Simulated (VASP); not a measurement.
Wanted: the native input for a VASP 6.6.1 run.

```yaml
Task: relaxation of cell and atoms
Functional: r2SCAN
Potentials_or_basis: VASP PAW PBE potentials, release 64 (In_d, P)
Cutoff: 550 eV
k_mesh: 8 × 8 × 8
Occupations: gaussian, width 0.01 eV
Spin: no spin polarisation
Dipole_correction: no
Further_INCAR_settings: ALGO = Normal; EDIFF = 1e-07; IBRION = 2; EDIFFG = -0.001; NSW = 80; ISIF = 3
```

Crystal: InP.

```
In P
1.0
     0.00000    2.95357    2.95357
     2.95357    0.00000    2.95357
     2.95357    2.95357    0.00000
In P
1 1
Cartesian
  0.0000 0.0000 0.0000
  1.4768 1.4768 1.4768
```

The input as run:

POSCAR

```
InP
1.0
    0.0000000000      2.9535689307      2.9535689307
    2.9535689307      0.0000000000      2.9535689307
    2.9535689307      2.9535689307      0.0000000000
In P
1 1
Direct
    0.0000000000      0.0000000000      0.0000000000
    0.2500000000      0.2500000000      0.2500000000
```

INCAR.step1

```
SYSTEM = InP
  ALGO = Normal
  EDIFF = 1E-5
  EDIFFG = -0.005
  ENCUT = 550
  GGA = PE
  GGA_COMPAT = .False.
  IBRION = 2
  ISIF = 3
  ISMEAR = 0
  LASPH = .True.
  LCHARG = .False.
  LREAL = .False.
  LWAVE = .True.
  NELM = 120
  NELMIN = 4
  NSW = 100
  PREC = Accurate
  SIGMA = 0.01
```

INCAR.step2

```
SYSTEM = InP
  ALGO = Normal
  EDIFF = 1E-7
  EDIFFG = -0.001
  ENCUT = 550
  GGA_COMPAT = .False.
  IBRION = 2
  ISIF = 3
  ISMEAR = 0
  ISTART = 1
  LASPH = .True.
  LCHARG = .False.
  LMIXTAU = .True.
  LREAL = .False.
  LWAVE = .False.
  METAGGA = R2SCAN
  NELM = 120
  NELMIN = 4
  NSW = 80
  PREC = Accurate
  SIGMA = 0.01
```

KPOINTS

```
k-points
0
Gamma
  8 8 8
  0 0 0
```

Potentials or basis: VASP PAW PBE potentials, release 64 (In_d, P).

Run with:

```sh
$ cat potpaw_PBE.64/In_d/POTCAR potpaw_PBE.64/P/POTCAR > POTCAR
$ cp INCAR.step1 INCAR
$ mpirun -np 1 vasp_std > vasp.out
$ cp INCAR.step2 INCAR
$ mpirun -np 1 vasp_std > vasp.out
```

Results of the run:

- Relaxed volume: 25.72 Å³/atom
- Relaxed cell: a = 4.175 Å, b = 4.175 Å, c = 4.175 Å, α = 60.00°, β = 60.00°, γ = 60.00°
- Space group after relaxing (to 0.1 Å): F-43m (No. 216)
- Energy gained by relaxing: 0.0 meV/atom
- Ionic steps: 3
- Pressure after relaxing: 0.0 GPa
- Band gap on the k mesh: 1.04 eV

Caveat: the PAW data sets were made with another functional, which shifts forces and pressure a little; spin-orbit coupling is left out, which moves the levels of the heavy elements.

Run time: 4.6 min on 1 thread of Intel Xeon 8481C, on a shared host, peak memory 0.2 GiB.
